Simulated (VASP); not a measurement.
# Ag in VASP: single point with PBE

Aim: the single point of Ag with PBE.

Program: VASP 6.6.1. These are calculated values, not measurements. Logs are shortened: lines on timing, memory, paths and dates and some standing lists are left out, and cuts for length are marked.

### Step 1. The cell of the first run

The cell holds a sublattice, 2 atoms: a = 6.118 Å, b = 6.118 Å, c = 7.238 Å, α = 115.00°, β = 115.00°, γ = 90.00°.

### Step 2. Single point, PBE

INCAR

```
ALGO = Normal
EDIFF = 1E-6
ENCUT = 400
GGA = PE
GGA_COMPAT = False
ISIF = 2
ISMEAR = 0
LASPH = True
LCHARG = False
LREAL = False
LWAVE = False
NBANDS = 18
NELM = 120
PREC = Accurate
SIGMA = 0.1
```

KPOINTS

```
k-points
0
Gamma
  6 6 6
```

POSCAR

```
Ag
1.0
    6.1184260000      0.0000000000      0.0000000000
    0.0000000000      6.1184260000      0.0000000000
   -3.0592130000     -3.0592130000      5.8023790000
Ag
2
Direct
    0.2500000000      0.7500000000      0.5000000000
    0.5000000000      0.5000000000      0.0000000000
```

Potentials or basis: VASP PAW PBE potentials, release 64 (Ag).

The run is started by

```console
cat potpaw_PBE.64/Ag/POTCAR > POTCAR
mpirun -np 1 vasp_std > vasp.out
```

OUTCAR:

```text
EDIFF = 1E-6
   ENCUT = 400
   GGA = PE
   ISIF = 2
   ISMEAR = 0
   LASPH = True
   LREAL = False
   NELM = 120
   PREC = Accurate

 ion  position               nearest neighbor table
   1  0.250  0.750  0.500-
   2  0.500  0.500  0.000-

  LATTYP: Found a body centered tetragonal cell.
 ALAT       =     6.1184260000
 C/A-ratio  =     1.8966900964

  Lattice vectors:

 A1 = (   3.0592130000,  -3.0592130000,  -5.8023790000)
 A2 = (  -3.0592130000,   3.0592130000,  -5.8023790000)
 A3 = (   3.0592130000,   3.0592130000,   5.8023790000)

Analysis of symmetry for initial positions (statically):
=====================================================================
 Subroutine PRICEL returns:
 Original cell was already a primitive cell.

 Routine SETGRP: Setting up the symmetry group for a
 body centered tetragonal supercell.

 Subroutine GETGRP returns: Found 16 space group operations
 (whereof  8 operations were pure point group operations)
 out of a pool of 16 trial point group operations.

The static configuration has the point symmetry D_2d.
 The point group associated with its full space group is D_4h.

Analysis of symmetry for dynamics (positions and initial velocities):
=====================================================================
 Subroutine PRICEL returns:
 Original cell was already a primitive cell.

 Routine SETGRP: Setting up the symmetry group for a
 body centered tetragonal supercell.

 Subroutine GETGRP returns: Found 16 space group operations
 (whereof  8 operations were pure point group operations)
 out of a pool of 16 trial point group operations.

The dynamic configuration has the point symmetry D_2d.
 The point group associated with its full space group is D_4h.

 Subroutine INISYM returns: Found 16 space group operations
 (whereof  8 operations are pure point group operations),
 and found     1 'primitive' translations

----------------------------------------------------------------------------------------

                                     Primitive cell

  volume of cell :     217.2129

  direct lattice vectors                    reciprocal lattice vectors
     6.118426000  0.000000000  0.000000000     0.163440728  0.000000000  0.086171551
     0.000000000  6.118426000  0.000000000     0.000000000  0.163440728  0.086171551
    -3.059213000 -3.059213000  5.802379000     0.000000000  0.000000000  0.172343103

[... 79 lines left out ...]
   LSORBIT =      F    spin-orbit coupling
   LASPH  =      T    aspherical Exc in radial PAW
   ENCUT  =  400.0 eV  29.40 Ry    5.42 a.u.   9.98  9.98 11.80*2*pi/ulx,y,z
   NELM   =    120;   NELMIN=  2; NELMDL= -5     # of ELM steps
   EDIFF  = 0.1E-05   stopping-criterion for ELM
   LREAL  =      F    real-space projection
   EDIFFG = 0.1E-04   stopping-criterion for IOM
   NSW    =      0    number of steps for IOM
   IBRION =     -1    ionic relax: 0-MD 1-quasi-New 2-CG
   NFREE  =      0    steps in history (QN), initial steepest desc. (CG)
   ISIF   =      2    stress and relaxation
   ISYM   =      2    0-nonsym 1-usesym 2-fastsym
   POTIM  = 0.5000    time-step for ionic-motion
   TEBEG  =    0.0;   TEEND  =   0.0 temperature during run
   PSTRESS=    0.0 pullay stress
   NELECT =      22.0000    total number of electrons
   NUPDOWN=      -1.0000    fix difference up-down
   EMIN   =  10.00;   EMAX   =-10.00  energy-range for DOS
   EFERMI =   0.00;   METHOD = LEGACY
   ISMEAR =     0;   SIGMA  =   0.10  broadening in eV -4-tet -1-fermi 0-gaus
   EFERMI_NEDOS =   21; number of points for ismear=-14 and -15
   IALGO  =     38    algorithm
   IMIX   =      4    mixing-type and parameters
     AMIX     =   0.40;   BMIX     =  1.00
     AMIX_MAG =   1.60;   BMIX_MAG =  1.00
  volume/ion in A,a.u.               =     108.61       732.91
  Fermi-wavevector in a.u.,A,eV,Ry     =   0.763110  1.442069  7.923177  0.582337
  Thomas-Fermi vector in A             =   1.862720
   LORBIT       =      0    0 simple, 1 ext, 2 COOP (PROOUT), +10 PAW based schemes
   GGA     = PE    functional components
   LHFCALC =     F    Hartree Fock is set to
   AEXX    =    0.0000 exact exchange contribution
   IVDW    =     0    specifies the selected vdW correction
   LEPSILON=     F    determine dielectric tensor
   LRPA    =     F    only Hartree local field effects (RPA)
 non-spin polarized calculation
 Gauss-broadening in eV      SIGMA  =   0.10
  energy-cutoff  :      400.00
  volume of cell :      217.21
 maximum number of plane-waves:      3966
   NGX = 19   NGY = 19   NGZ = 23

 number of electron      21.9999995 magnetization

 Free energy of the ion-electron system (eV)
  ---------------------------------------------------
  ext. energy  EPLUGINS =         0.00000000
  ---------------------------------------------------
  free energy    TOTEN  =        -1.27563017 eV

  energy without entropy =       -1.27128345  energy(sigma->0) =       -1.27345681

 E-fermi :  -2.4656     XC(G=0):  -4.2645

 val. band max:       -2.6253271547   @ k =   0.1667   0.1667   0.3333
 cond. band min:      -2.4518712712   @ k =   0.3333   0.3333   0.1667
 fundamental gap:      0.1734558835
 Fermi energy:        -2.4656208147

 k-point     1 :       0.0000    0.0000    0.0000
  band No.  band energies     occupation
      1      -5.5880      2.00000
      2      -5.5880      2.00000
      3      -5.5798      2.00000
      4      -5.5604      2.00000
      5      -5.5567      2.00000
      6      -5.5073      2.00000
[... 481 lines left out ...]
      5      -5.5242      2.00000
      6      -5.5242      2.00000
[... 10 lines left out ...]
     17       3.1218      0.00000
     18       3.1218      0.00000

 [... further k-points ...]

------------------------ aborting loop because EDIFF is reached ----------------------------------------

  FORCE on cell =-STRESS in cart. coord.  units (eV):
  Direction    XX          YY          ZZ          XY          YZ          ZX
  --------------------------------------------------------------------------------------
  -------------------------------------------------------------------------------------
  Total       -1.4418078     -1.4418078     -2.3864357      0.0000000      0.0000000      0.0000000
  in kB      -10.6348759    -10.6348759    -17.6025180      0.0000000      0.0000000      0.0000000
  external PRESSURE =     -12.9574233 kB  Pullay stress =       0.0000000 kB

 VOLUME and BASIS-vectors are now :
 -----------------------------------------------------------------------------
  energy-cutoff  :      400.00
  volume of cell :      217.21
      direct lattice vectors                 reciprocal lattice vectors
     6.118426000  0.000000000  0.000000000     0.163440728  0.000000000  0.086171551
     0.000000000  6.118426000  0.000000000     0.000000000  0.163440728  0.086171551
    -3.059213000 -3.059213000  5.802379000     0.000000000  0.000000000  0.172343103

 POSITION                                       TOTAL-FORCE (eV/Angst)
 -----------------------------------------------------------------------------------
      0.00000      3.05921      2.90119         0.000000     -0.000000      0.000000
      3.05921      3.05921      0.00000        -0.000000      0.000000      0.000000
 -----------------------------------------------------------------------------------
    total drift:                                0.000000      0.000000     -0.000000

  FREE ENERGIE OF THE ION-ELECTRON SYSTEM (eV)
  ---------------------------------------------------
  free  energy   TOTEN  =        -1.2756301749 eV

  energy  without entropy=       -1.2712834490  energy(sigma->0) =       -1.27345681
```

OSZICAR:

```text
N       E                     dE             d eps       ncg     rms          rms(c)
DAV:   1     0.103836850033E+03    0.10384E+03   -0.68532E+03  1080   0.746E+02
DAV:   2     0.296334766868E+01   -0.10087E+03   -0.92854E+02  1376   0.154E+02
DAV:   3    -0.124868405868E+01   -0.42120E+01   -0.41991E+01  1162   0.349E+01
DAV:   4    -0.127329032138E+01   -0.24606E-01   -0.24596E-01  1202   0.309E+00
DAV:   5    -0.127370617363E+01   -0.41585E-03   -0.41585E-03  1158   0.396E-01    0.307E-01
DAV:   6    -0.127260011113E+01    0.11061E-02   -0.17212E-02  1120   0.836E-01    0.302E-01
DAV:   7    -0.127416525033E+01   -0.15651E-02   -0.13006E-03  1118   0.171E-01    0.194E-01
DAV:   8    -0.127555361519E+01   -0.13884E-02   -0.19994E-03  1090   0.231E-01    0.294E-02
DAV:   9    -0.127562575125E+01   -0.72136E-04   -0.81807E-05  1132   0.431E-02    0.917E-03
DAV:  10    -0.127562988941E+01   -0.41382E-05   -0.47105E-06   890   0.943E-03    0.349E-03
DAV:  11    -0.127563017494E+01   -0.28553E-06   -0.75774E-07   854   0.471E-03
   1 F= -.12756302E+01 E0= -.12734568E+01  d E =-.434673E-02
```

Run time: 38 s. Hardware: 1 thread of AMD EPYC 7R43 (Zen 3), shared host; peak memory 0.23 GiB.

What came out:

| Property | Result |
| --- | --- |
| Free energy | -1.2756 eV |
| Pressure | -1.3 GPa |
| Band gap on the k mesh | zero (bands 11 and 12 overlap by 0.34 eV) |

The gap in the log of VASP goes by the Fermi energy; the results here count the filled bands.